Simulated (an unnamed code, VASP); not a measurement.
One calculation of TiSi, two programs

The input INCAR:

```
ALGO     = Normal         # electronic algorithm
EDIFF    = 1E-7           # SCF threshold, eV
ENCUT    = 520            # plane-wave cutoff, eV
GGA      = PS             # functional
ISIF     = 2              # what is computed and relaxed
ISMEAR   = 0              # smearing method
LASPH    = T              # aspherical terms in the spheres
LCHARG   = F              # write CHGCAR
LREAL    = F              # projectors in reciprocal space
LWAVE    = F              # write WAVECAR
NBANDS   = 15             # bands
NELM     = 80             # most SCF steps
PREC     = Accurate       # precision mode
SIGMA    = 0.1            # smearing width, eV
```

File KPOINTS:

```
k-points
0
Gamma
  6 6 4
```

File POSCAR:

```
TiSi
1.0
    1.8095908619     -2.0951344723     -0.0054632412
    1.8308888469      2.1134006668     -0.0030200312
   -0.0088839883      0.0021943956      3.7788288131
Ti Si
1 1
Direct
    0.4914330599      0.5029933751     -0.0152611325
   -0.0332980432     -0.0074852665      0.4997889997
```

Input for the unnamed code:

```yaml
crystal:
  lattice:
    - [1.8095908619, -2.0951344723, -0.0054632412]
    - [1.8308888469, 2.1134006668, -0.0030200312]
    - [-0.0088839883, 0.0021943956, 3.7788288131]
  atoms:
    - { symbol: Ti, position: [0.4914330599, 0.5029933751, -0.0152611325] }
    - { symbol: Si, position: [-0.0332980432, -0.0074852665, 0.4997889997] }
basis:
  ecutwfc: 420
kpoints:
  mp_grid: { grid: [6, 6, 4] }
hamiltonian:
  xc: pbesol
scf:
  occupations: { method: gaussian, width: 0.1 }
output:
  forces: true
  stress: true
  eigenvalues: true
```

Change from the starting cell: kmesh displaced: [6, 6, 4] Gamma-centred.

Alike in both runs: task single point; functional PBEsol; k mesh 6 × 6 × 4; occupations gaussian, width 0.1 eV; no spin polarisation.

|  | VASP | unnamed code |
| --- | --- | --- |
| version | VASP 6.6.1 | unnamed code |
| potentials or method | VASP PAW PBE potentials, release 64 (Ti_sv, Si), cutoff 520 eV | scalar-relativistic, plane waves, PAW |
| valence electrons in the cell | 16 | 16 |

```csv
,VASP,unnamed code,unnamed code less VASP
gap on the k mesh at the Fermi level (eV),none,none,-
pressure (GPa),-2.5,-2.6,-0.05
"traceless stress, the component that is largest in VASP (GPa)",0.82,0.76,-0.058
rms of the force components (eV/Å),0.342,0.340,-0.0014
```

VASP's potentials were made for PBE, not for PBEsol. Atom by atom the forces differ by 0.001 eV/Å (rms over components). A gap of «none» marks a metal or a gap that the smearing closes.

The k mesh is coarse, so the values compare programs but aren't converged.
